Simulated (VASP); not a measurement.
# TeRu (F-43m) in VASP: further runs

TeRu is run at these levels: LDA+U; tasks: single point.

Everything below comes from runs of VASP 6.6.1. Logs are shortened: lines on timing, memory, paths and dates and some standing lists are left out, and cuts for length are marked.

### Step 1. The cell of the first run

The structure is cubic, space group F-43m (No. 216). Conventional cell: a = 6.228 Å, b = 6.228 Å, c = 6.228 Å, α = 90.00°, β = 90.00°, γ = 90.00°. Within 3.6 Å of Ru (site symmetry -43m) lie 4 Te at 2.70 Å. Te (site symmetry -43m) has 4 Ru at 2.70 Å within 3.6 Å.

### Step 2. Single point, LDA+U, collinear spin

File INCAR:

```
PREC     = Accurate       # precision mode
ENCUT    = 500            # plane-wave cutoff, eV
EDIFF    = 1E-6           # SCF threshold, eV
ISMEAR   = 0              # smearing method
SIGMA    = 0.05           # smearing width, eV
LREAL    = False          # projectors in reciprocal space
LASPH    = True           # aspherical terms in the spheres
NELM     = 200            # most SCF steps
ALGO     = Normal         # electronic algorithm
ISIF     = 2              # what is computed and relaxed
LWAVE    = False          # write WAVECAR
LCHARG   = True           # write CHGCAR
ISPIN    = 2              # spin polarisation
MAGMOM   = 1.63 -0.11     # initial moments
LORBIT   = 11             # projections on sites
LMAXMIX  = 4              # l up to which the mixer works
LDAU     = True           # DFT+U
LDAUTYPE = 1            
LDAUL    = 2 -1           # shell
LDAUU    = 6 0            # U, eV
LDAUJ    = 0.9 0        
LDAUPRINT= 1            
GGA      = CA             # functional
LELF     = True           # ELF
LVHAR    = True         
NBANDS   = 21             # bands
GGA_COMPAT= False
```

File KPOINTS:

```
regular mesh
0
Gamma
  5 5 5
```

File POSCAR:

```
TeRu
1.0
    0.0000000000      3.1139297200      3.1139297200
    3.1139297200      0.0000000000      3.1139297200
    3.1139297200      3.1139297200      0.0000000000
Ru Te
1 1
Direct
    0.0000000000      0.0000000000      0.0000000000
    0.2500000000      0.2500000000      0.2500000000
```

Potentials or basis: VASP PAW LDA potentials, release 64 (Ru_pv, Te).

Launch:

```sh
> cat potpaw_LDA.64/Ru_pv/POTCAR potpaw_LDA.64/Te/POTCAR > POTCAR
> mpirun -np 1 vasp_std > vasp.out
```

OUTCAR:

```text
PREC = Accurate
   ENCUT = 500
   EDIFF = 1E-6
   ISMEAR = 0
   LREAL = False
   LASPH = True
   NELM = 200
   ISIF = 2
   ISPIN = 2
   LORBIT = 11
   GGA = CA

 ion  position               nearest neighbor table
   1  0.000  0.000  0.000-   2 2.70   2 2.70   2 2.70   2 2.70
   2  0.250  0.250  0.250-   1 2.70   1 2.70   1 2.70   1 2.70

  LATTYP: Found a face centered cubic cell.
 ALAT       =     6.2278594400

  Lattice vectors:

 A1 = (   0.0000000000,   3.1139297200,   3.1139297200)
 A2 = (   3.1139297200,   0.0000000000,   3.1139297200)
 A3 = (   3.1139297200,   3.1139297200,   0.0000000000)

Analysis of symmetry for initial positions (statically):
=====================================================================
 Subroutine PRICEL returns:
 Original cell was already a primitive cell.

 Routine SETGRP: Setting up the symmetry group for a
 face centered cubic supercell.

 Subroutine GETGRP returns: Found 24 space group operations
 (whereof 24 operations were pure point group operations)
 out of a pool of 48 trial point group operations.

The static configuration has the point symmetry T_d .

Analysis of symmetry for dynamics (positions and initial velocities):
=====================================================================
 Subroutine PRICEL returns:
 Original cell was already a primitive cell.

 Routine SETGRP: Setting up the symmetry group for a
 face centered cubic supercell.

 Subroutine GETGRP returns: Found 24 space group operations
 (whereof 24 operations were pure point group operations)
 out of a pool of 48 trial point group operations.

The dynamic configuration has the point symmetry T_d .

Analysis of structural, dynamic, and magnetic symmetry:
=====================================================================
 Subroutine PRICEL returns:
 Original cell was already a primitive cell.

 Routine SETGRP: Setting up the symmetry group for a
 face centered cubic supercell.

 Subroutine GETGRP returns: Found 24 space group operations
 (whereof 24 operations were pure point group operations)
 out of a pool of 48 trial point group operations.

The overall configuration has the point symmetry T_d .

 Subroutine INISYM returns: Found 24 space group operations
 (whereof 24 operations are pure point group operations),
 and found     1 'primitive' translations

----------------------------------------------------------------------------------------

                                     Primitive cell

  volume of cell :      60.3888

  direct lattice vectors                    reciprocal lattice vectors
     0.000000000  3.113929720  3.113929720    -0.160568813  0.160568813  0.160568813
     3.113929720  0.000000000  3.113929720     0.160568813 -0.160568813  0.160568813
     3.113929720  3.113929720  0.000000000     0.160568813  0.160568813 -0.160568813

  length of vectors
     4.403761642  4.403761642  4.403761642     0.278113343  0.278113343  0.278113343

  position of ions in fractional coordinates (direct lattice)
     0.000000000  0.000000000  0.000000000
     0.250000000  0.250000000  0.250000000

  ion indices of the primitive-cell ions
   primitive index   ion index
                 1           1
                 2           2

----------------------------------------------------------------------------------------

 KPOINTS: regular mesh

Automatic generation of k-mesh.
 Grid dimensions read from file:
 generate k-points for:    5    5    5

 Generating k-lattice:

  Cartesian coordinates                     Fractional coordinates (reciprocal lattice)
    -0.032113763  0.032113763  0.032113763     0.200000000  0.000000000  0.000000000
     0.032113763 -0.032113763  0.032113763     0.000000000  0.200000000  0.000000000
     0.032113763  0.032113763 -0.032113763     0.000000000  0.000000000  0.200000000

  Length of vectors
     0.055622669  0.055622669  0.055622669

  Shift w.r.t. Gamma in fractional coordinates (k-lattice)
     0.000000000  0.000000000  0.000000000

 Subroutine IBZKPT returns following result:
 ===========================================

 Found     10 irreducible k-points:

 Following reciprocal coordinates:
[... 18 lines left out ...]
   NGXF,Y,Z  is equivalent  to a cutoff of  24.16, 24.16, 24.16 a.u.
 SYSTEM =  unknown system
   PREC   = accura    normal or accurate (medium, high low for compatibility)
   ISTART =      0    job   : 0-new  1-cont  2-samecut
   ICHARG =      2    charge: 1-file 2-atom 10-const
   ISPIN  =      2    spin polarized calculation?
   LNONCOLLINEAR =      F non collinear calculations
   LSORBIT =      F    spin-orbit coupling
   LASPH  =      T    aspherical Exc in radial PAW
   ENCUT  =  500.0 eV  36.75 Ry    6.06 a.u.   8.03  8.03  8.03*2*pi/ulx,y,z
   NELM   =    200;   NELMIN=  2; NELMDL= -5     # of ELM steps
   EDIFF  = 0.1E-05   stopping-criterion for ELM
   LREAL  =      F    real-space projection
   EDIFFG = 0.1E-04   stopping-criterion for IOM
   NSW    =      0    number of steps for IOM
   IBRION =     -1    ionic relax: 0-MD 1-quasi-New 2-CG
   NFREE  =      0    steps in history (QN), initial steepest desc. (CG)
   ISIF   =      2    stress and relaxation
   ISYM   =      2    0-nonsym 1-usesym 2-fastsym
   POTIM  = 0.5000    time-step for ionic-motion
   TEBEG  =    0.0;   TEEND  =   0.0 temperature during run
   PSTRESS=    0.0 pullay stress
   NELECT =      20.0000    total number of electrons
   NUPDOWN=      -1.0000    fix difference up-down
   EMIN   =  10.00;   EMAX   =-10.00  energy-range for DOS
   EFERMI =   0.00;   METHOD = LEGACY
   ISMEAR =     0;   SIGMA  =   0.05  broadening in eV -4-tet -1-fermi 0-gaus
   EFERMI_NEDOS =   21; number of points for ismear=-14 and -15
   IALGO  =     38    algorithm
   IMIX   =      4    mixing-type and parameters
     AMIX     =   0.40;   BMIX     =  1.00
     AMIX_MAG =   1.60;   BMIX_MAG =  1.00
  volume/ion in A,a.u.               =      30.19       203.76
  Fermi-wavevector in a.u.,A,eV,Ry     =   1.132659  2.140416 17.455152  1.282917
  Thomas-Fermi vector in A             =   2.269361
   LORBIT       =     11    0 simple, 1 ext, 2 COOP (PROOUT), +10 PAW based schemes
 LDA+U is selected, type is set to LDAUTYPE =  1
   angular momentum for each species LDAUL =     2   -1
   U (eV)           for each species LDAUU =   6.0  0.0
   J (eV)           for each species LDAUJ =   0.9  0.0
   GGA     = CA    functional components
   LHFCALC =     F    Hartree Fock is set to
   AEXX    =    0.0000 exact exchange contribution
   IVDW    =     0    specifies the selected vdW correction
   LEPSILON=     F    determine dielectric tensor
   LRPA    =     F    only Hartree local field effects (RPA)
 spin polarized calculation
 Gauss-broadening in eV      SIGMA  =   0.05
  energy-cutoff  :      500.00
  volume of cell :       60.39
 maximum number of plane-waves:      1539
   NGX = 17   NGY = 17   NGZ = 17

atom =   1  type =  1  l = 2

 onsite density matrix

spin component  1

  0.8069 -0.0000 -0.0000 -0.0000 -0.0000
 -0.0000  0.8069 -0.0000 -0.0000 -0.0000
 -0.0000 -0.0000  0.8157  0.0000  0.0000
 -0.0000 -0.0000  0.0000  0.8069  0.0000
 -0.0000 -0.0000  0.0000  0.0000  0.8157

spin component  2

  0.1292  0.0000 -0.0000  0.0000  0.0000
  0.0000  0.1292 -0.0000 -0.0000 -0.0000
 -0.0000 -0.0000  0.8446  0.0000  0.0000
  0.0000 -0.0000  0.0000  0.1292  0.0000
  0.0000 -0.0000  0.0000  0.0000  0.8446

 occupancies and eigenvectors

  o =  0.1292  v =  0.0000  0.0000  0.0000  0.0000  0.0000  0.0000  0.0189  0.0000  0.9998 -0.0000      0.0000  0.0000  0.0000  0.0000  0.0000  0.0000  0.0000  0.0000  0.0000  0.0000
  o =  0.1292  v =  0.0000  0.0000  0.0000  0.0000  0.0000  1.0000  0.0000  0.0000  0.0000  0.0000      0.0000  0.0000  0.0000  0.0000  0.0000  0.0000  0.0000  0.0000  0.0000  0.0000
  o =  0.1292  v =  0.0000  0.0000  0.0000  0.0000  0.0000  0.0000 -0.9998 -0.0000  0.0189  0.0000      0.0000  0.0000  0.0000  0.0000  0.0000  0.0000  0.0000  0.0000  0.0000  0.0000
  o =  0.8069  v =  0.0000 -0.4285  0.0000  0.9036 -0.0000  0.0000  0.0000  0.0000  0.0000  0.0000      0.0000  0.0000  0.0000  0.0000  0.0000  0.0000  0.0000  0.0000  0.0000  0.0000
  o =  0.8069  v =  0.0000 -0.9036  0.0000 -0.4285  0.0000  0.0000  0.0000  0.0000  0.0000  0.0000      0.0000  0.0000  0.0000  0.0000  0.0000  0.0000  0.0000  0.0000  0.0000  0.0000
  o =  0.8069  v =  1.0000  0.0000  0.0000  0.0000  0.0000  0.0000  0.0000  0.0000  0.0000  0.0000      0.0000  0.0000  0.0000  0.0000  0.0000  0.0000  0.0000  0.0000  0.0000  0.0000
  o =  0.8157  v =  0.0000 -0.0000 -0.2811  0.0000  0.9597  0.0000  0.0000  0.0000  0.0000  0.0000      0.0000  0.0000  0.0000  0.0000  0.0000  0.0000  0.0000  0.0000  0.0000  0.0000
  o =  0.8157  v =  0.0000  0.0000  0.9597 -0.0000  0.2811  0.0000  0.0000  0.0000  0.0000  0.0000      0.0000  0.0000  0.0000  0.0000  0.0000  0.0000  0.0000  0.0000  0.0000  0.0000
  o =  0.8446  v =  0.0000  0.0000  0.0000  0.0000  0.0000  0.0000 -0.0000  0.9861  0.0000 -0.1659      0.0000  0.0000  0.0000  0.0000  0.0000  0.0000  0.0000  0.0000  0.0000  0.0000
  o =  0.8446  v =  0.0000  0.0000  0.0000  0.0000  0.0000  0.0000 -0.0000  0.1659 -0.0000  0.9861      0.0000  0.0000  0.0000  0.0000  0.0000  0.0000  0.0000  0.0000  0.0000  0.0000

 number of electron      19.9999995 magnetization       2.0000017

 Free energy of the ion-electron system (eV)
  ---------------------------------------------------
  ext. energy  EPLUGINS =         0.00000000
  ---------------------------------------------------
  free energy    TOTEN  =        -7.99921202 eV

  energy without entropy =       -7.99594722  energy(sigma->0) =       -7.99757962

 E-fermi :   4.8965     XC(G=0):  -9.5472

 val. band max:        4.6967444947   @ k =   0.2000   0.0000   0.0000
 cond. band min:       4.8999006894   @ k =   0.4000   0.2000   0.0000
 fundamental gap:      0.2031561947
 Fermi energy:         4.8964657033

 spin component 1

 k-point     1 :       0.0000    0.0000    0.0000
  band No.  band energies     occupation
      1     -37.4052      1.00000
      2     -37.4052      1.00000
      3     -37.4052      1.00000
      4      -6.8396      1.00000
      5       0.1115      1.00000
      6       0.1115      1.00000
[... 229 lines left out ...]
     20      17.5173      0.00000
     21      18.7383      0.00000
 Fermi energy:         4.8964657033

 spin component 2

 k-point     1 :       0.0000    0.0000    0.0000
  band No.  band energies     occupation
      1     -36.0780      1.00000
      2     -36.0780      1.00000
      3     -36.0779      1.00000
      4      -6.8838      1.00000
      5       2.4938      1.00000
      6       2.4938      1.00000
[... 229 lines left out ...]
     20      17.9935      0.00000
     21      19.2005      0.00000

------------------------ aborting loop because EDIFF is reached ----------------------------------------

  FORCE on cell =-STRESS in cart. coord.  units (eV):
  Direction    XX          YY          ZZ          XY          YZ          ZX
  --------------------------------------------------------------------------------------
  -------------------------------------------------------------------------------------
  Total       -1.3206869     -1.3206869     -1.3206869      0.0000000     -0.0000000      0.0000000
  in kB      -35.0391889    -35.0391889    -35.0391889      0.0000000     -0.0000000      0.0000000
  external PRESSURE =     -35.0391889 kB  Pullay stress =       0.0000000 kB

 VOLUME and BASIS-vectors are now :
 -----------------------------------------------------------------------------
  energy-cutoff  :      500.00
  volume of cell :       60.39
      direct lattice vectors                 reciprocal lattice vectors
     0.000000000  3.113929720  3.113929720    -0.160568813  0.160568813  0.160568813
     3.113929720  0.000000000  3.113929720     0.160568813 -0.160568813  0.160568813
     3.113929720  3.113929720  0.000000000     0.160568813  0.160568813 -0.160568813

 POSITION                                       TOTAL-FORCE (eV/Angst)
 -----------------------------------------------------------------------------------
      0.00000      0.00000      0.00000        -0.000000     -0.000000     -0.000000
      1.55696      1.55696      1.55696         0.000000      0.000000      0.000000
 -----------------------------------------------------------------------------------
    total drift:                               -0.000000     -0.000000     -0.000000

  FREE ENERGIE OF THE ION-ELECTRON SYSTEM (eV)
  ---------------------------------------------------
  free  energy   TOTEN  =        -7.9992120182 eV

  energy  without entropy=       -7.9959472234  energy(sigma->0) =       -7.99757962

 total charge

# of ion       s       p       d       tot
------------------------------------------
    1        0.283   6.134   6.083  12.500
    2        1.358   2.001   0.058   3.417
--------------------------------------------------
tot          1.641   8.135   6.142  15.917

 magnetization (x)

# of ion       s       p       d       tot
------------------------------------------
    1        0.026   0.016   1.965   2.007
    2        0.003  -0.223   0.016  -0.204
--------------------------------------------------
tot          0.029  -0.207   1.981   1.802
```

It took 28 s on 1 thread of Intel Xeon (Emerald Rapids), shared host; peak memory 0.17 GiB.

Results:

```
Free energy                                           : -7.9992 eV
Pressure                                              : -3.5 GPa
Band gap on the k mesh                                : zero (filled and empty bands overlap)
Net moment                                            : 2.00 μB per cell
Site moments                                          : Ru +2.01; Te -0.20 μB
Valence electrons inside the program's atomic spheres : Ru 12.50; Te 3.42
```

Levels at points of the mesh, in eV from the Fermi level:
Spin up:
```
           k point  band 8  band 9  band 10  band 11  band 12  band 13
(0.00, 0.00, 0.00)   -2.38   -2.38     1.93     1.93     1.93     2.07
```
Spin down:
```csv
k point,band 6,band 7,band 8,band 9,band 10,band 11,band 12,band 13
"(0.00, 0.00, 0.00)",-2.40,-2.40,-2.28,-2.28,2.41,4.54,4.54,4.54
```

Eigenvalues of the final occupation matrices:
```csv
site,spin,trace,eigenvalues
site 1 d,1,4.05,0.81 0.81 0.81 0.82 0.82
site 1 d,2,2.08,0.13 0.13 0.13 0.84 0.84
```

Caveat: the cell stands under tension; spin-orbit coupling is left out, which moves the levels of the heavy elements; the U is typed as a test and isn't derived for this compound.

### Step 3. Single point, LDA+U, collinear spin, ferromagnetic start

File INCAR:

```
SYSTEM = TeRu
PREC = Accurate ; ENCUT = 500
EDIFF = 1E-6 ; ISMEAR = 0
SIGMA = 0.05 ; LREAL = .FALSE.
LASPH = .TRUE. ; NELM = 200
ALGO = Normal ; ISIF = 2
LWAVE = .FALSE. ; LCHARG = .TRUE.
ISPIN = 2 ; MAGMOM = 4 0
LORBIT = 11 ; LMAXMIX = 4
LDAU = .TRUE. ; LDAUTYPE = 1
LDAUL = 2 -1 ; LDAUU = 6 0
LDAUJ = 0.9 0 ; LDAUPRINT = 1
GGA = CA ; LELF = .TRUE.
LVHAR = .TRUE. ; NBANDS = 21
GGA_COMPAT = .FALSE.
```

File KPOINTS:

```
Automatic mesh
0
G
  5 5 5
  0 0 0
```

POSCAR is that of step 2.

Potentials or basis: VASP PAW LDA potentials, release 64 (Ru_pv, Te).

Launch:

```sh
> cat potpaw_LDA.64/Ru_pv/POTCAR potpaw_LDA.64/Te/POTCAR > POTCAR
> mpirun -np 1 vasp_std > vasp.out
```

Wall time 59 s (1 thread of Intel Xeon 8481C, shared host); peak memory 0.18 GiB.

The run converged. Its results:

```yaml
Free_energy: -7.1143 eV
Pressure: -4.3 GPa
Net_moment: 3.06 μB per cell
Site_moments: Ru +2.73; Te +0.06 μB
Valence_electrons_inside_the_program's_atomic_spheres: Ru 12.39; Te 3.42
```

Levels at points of the mesh, in eV from the Fermi level:
Spin up:
| k point | band 7 | band 8 | band 9 | band 10 | band 11 | band 12 | band 13 | band 14 | band 15 | band 16 |
| --- | --- | --- | --- | --- | --- | --- | --- | --- | --- | --- |
| (0.00, 0.00, 0.00) | -5.31 | -4.15 | -4.15 | 1.51 | 1.51 | 1.51 | 1.85 | 5.57 | 5.57 | 5.57 |
Spin down:
```
           k point  band 6  band 7  band 8  band 9  band 10  band 11
(0.00, 0.00, 0.00)   -3.09   -3.09    0.01    0.01     2.22     3.38
```

Eigenvalues of the final occupation matrices:
| site | spin | trace | eigenvalues |
| --- | --- | --- | --- |
| site 1 d | 1 | 4.32 | 0.85 0.85 0.85 0.88 0.88 |
| site 1 d | 2 | 1.67 | 0.30 0.30 0.36 0.36 0.36 |

Caveat: the cell stands under tension; an empty level that is flat over the whole mesh can mark a ghost state of the potentials, or a narrow d or f band; spin-orbit coupling is left out, which moves the levels of the heavy elements; the U is typed as a test and isn't derived for this compound. The state reached can hang on the start; a lower one may exist.

The gap in the log of VASP goes by the Fermi energy; the results here count the filled bands.